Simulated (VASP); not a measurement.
The system is BeAl2.

```xyz
3
Lattice="4.4119 0.0000 0.0000 -2.2060 3.8208 0.0000 0.0000 0.0000 2.6800" Properties=species:S:1:pos:R:3 pbc="T T T"
Be    0.0000    0.0000    0.0000
Al    0.0000    2.5472    1.3400
Al    2.2060    1.2736    1.3400
```

| Item | Value |
| --- | --- |
| Program | VASP 6.6.1 |
| Task | relaxation of cell and atoms |
| Functional | PBE |
| Potentials or basis | VASP PAW PBE potentials, release 64 (Be, Al) |
| Cutoff | 600 eV |
| k mesh | 6 × 6 × 8 |
| Occupations | fermi-dirac, width 0.1 eV |
| Spin | no spin polarisation |

At the start: pressure 0.0 GPa; volume 15.06 Å³/atom.

Question: Where does the relaxation end?

Answer: Over 3 steps the energy falls by 7.2 meV/atom; space group P6/mmm (No. 191, to 0.1 Å) before and after.

Step by step:
```
step  energy change (eV)  largest force (eV/Å)  pressure (GPa)  volume (Å³)
   1              0.0000                0.0000            0.04        45.18
   2             -0.0213                0.0000            0.02        45.19
   3             -0.0217                0.0000            0.04        45.19
```

Final structure:
```
Be Al
1.0
     4.46365    0.00000    0.00000
    -2.23182    3.86563    0.00000
     0.00000    0.00000    2.61897
Be Al
1 2
Direct
  0.00000 0.00000 0.00000
  0.33333 0.66667 0.50000
  0.66667 0.33333 0.50000
```

Cost: the PBE cell relaxation behind this (3 atoms in its input) needed 22 s on one MPI rank of Intel Xeon 8481C. The command was `mpirun -np 1 vasp_std > vasp.out`. The host was shared with other jobs, which can slow a run.
